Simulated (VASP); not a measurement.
Ba: electric field gradients with PBEsol

Ba:

```xyz
1
Lattice="-2.5000 2.5000 2.4750 2.5000 -2.5000 2.4750 2.5000 2.5000 -2.4750" Properties=species:S:1:pos:R:3 pbc="T T T"
Ba    0.0000    0.0000    0.0000
```

This cell differs from its parent crystal: zz strain of -1 %.

```json
{"Program": "VASP 6.6.1", "Task": "electric field gradients", "Functional": "PBEsol", "Potentials or basis": "VASP PAW PBE potentials, release 64 (Ba_sv)", "Cutoff": "400 eV", "k mesh": "10 × 10 × 10", "Occupations": "fermi-dirac, width 0.05 eV", "Spin": "no spin polarisation", "Dipole correction": "no", "Further INCAR settings": "ALGO = Normal; EDIFF = 1e-08; NBANDS = 11"}
```

| Quantity | Value |
| --- | --- |
| Pressure | -0.5 GPa |
| Band gap on the k mesh | zero (bands 5 and 6 overlap by 0.90 eV) |
| Largest electric field gradient by atom | under 0.05 V/Å² on every atom |

Levels at points of the mesh, in eV from the Fermi level:
```
           k point  band 3  band 4  band 5  band 6  band 7  band 8
(0.00, 0.00, 0.00)  -13.73  -13.73   -2.76    1.81    1.87    1.87
(0.50, 0.00, 0.00)  -13.89  -13.74   -0.90    0.67    1.34    3.29
(0.50, 0.50, 0.00)  -13.89  -13.73   -0.91    0.73    1.31    3.21
(0.50, 0.50, 0.50)  -14.08  -14.07   -0.56   -0.54    4.40    4.40
```

Run time: 41 s on 1 thread of Intel Xeon 8481C (shared host), peak memory 0.18 GiB.

Caveat: the cell differs from its parent crystal (zz strain of -1 %); the PAW data sets were made with another functional, which shifts forces and pressure a little; spin-orbit coupling is left out, which moves the levels of the heavy elements.
